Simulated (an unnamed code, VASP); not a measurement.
**One calculation of CsI, two programs**

INCAR

```
  ALGO = Normal
  EDIFF = 1E-6
  ENCUT = 500
  GGA = PE
  GGA_COMPAT = False
  ISIF = 2
  ISMEAR = 0
  LASPH = True
  LCHARG = False
  LREAL = False
  LWAVE = False
  NBANDS = 15
  NELM = 120
  PREC = Accurate
  SIGMA = 0.1
```

KPOINTS

```
k-points
0
Gamma
  4 4 4
```

The input POSCAR:

```
CsI
1.0
    0.0000000000      3.8618498360      3.8618498360
    3.8618498360      0.0000000000      3.8618498360
    3.8618498360      3.8618498360      0.0000000000
Cs I
1 1
Direct
    0.0000000000      0.0000000000      0.0000000000
    0.5000000000      0.5000000000      0.5000000000
```

Input for the unnamed code:

```yaml
crystal:
  lattice:
    - [0.0, 3.8618498105, 3.8618498105]
    - [3.8618498105, 0.0, 3.8618498105]
    - [3.8618498105, 3.8618498105, 0.0]
  atoms:
    - { symbol: Cs, position: [0.0, 0.0, 0.0] }
    - { symbol: I, position: [0.5, 0.5, 0.5] }
basis:
  ecutwfc: 420
kpoints:
  mp_grid: { grid: [4, 4, 4] }
hamiltonian:
  xc: pbe
scf:
  occupations: { method: gaussian, width: 0.1 }
output:
  forces: true
  stress: true
  eigenvalues: true
```

Alike in both runs: task single point; functional PBE; k mesh 4 × 4 × 4; occupations gaussian, width 0.1 eV; no spin polarisation.

|  | VASP | unnamed code |
| --- | --- | --- |
| version | VASP 6.6.1 | unnamed code |
| potentials or method | VASP PAW PBE potentials, release 64 (Cs_sv, I), cutoff 500 eV | scalar-relativistic, plane waves, PAW |
| valence electrons in the cell | 16 | 26 |

|  | VASP | unnamed code | unnamed code less VASP |
| --- | --- | --- | --- |
| gap on the k mesh at the Fermi level (eV) | 3.97 | 3.98 | +0.011 |
| least direct gap on the mesh (eV) | 3.97 | 3.98 | +0.011 |
| pressure (GPa) | 0.5 | 0.5 | -0.02 |

VASP's potentials hold 16 valence electrons a cell and the unnamed code's 26, so a difference there can come from the potentials and not from the codes.

Neither program's run includes spin-orbit coupling.

Run times:

- unnamed code: 1.2 s of wall time on 1 thread of an Arm Neoverse V2, started by `dft run input.yaml --threads 1 --pin off --max-ram 2560MiB --backend cpu --events-out ev --progress --plain --runs-dir out`.

Each time is that of a single run on a shared host, so it is rough. A time includes anything else that the run computed. The unnamed code was a development build.
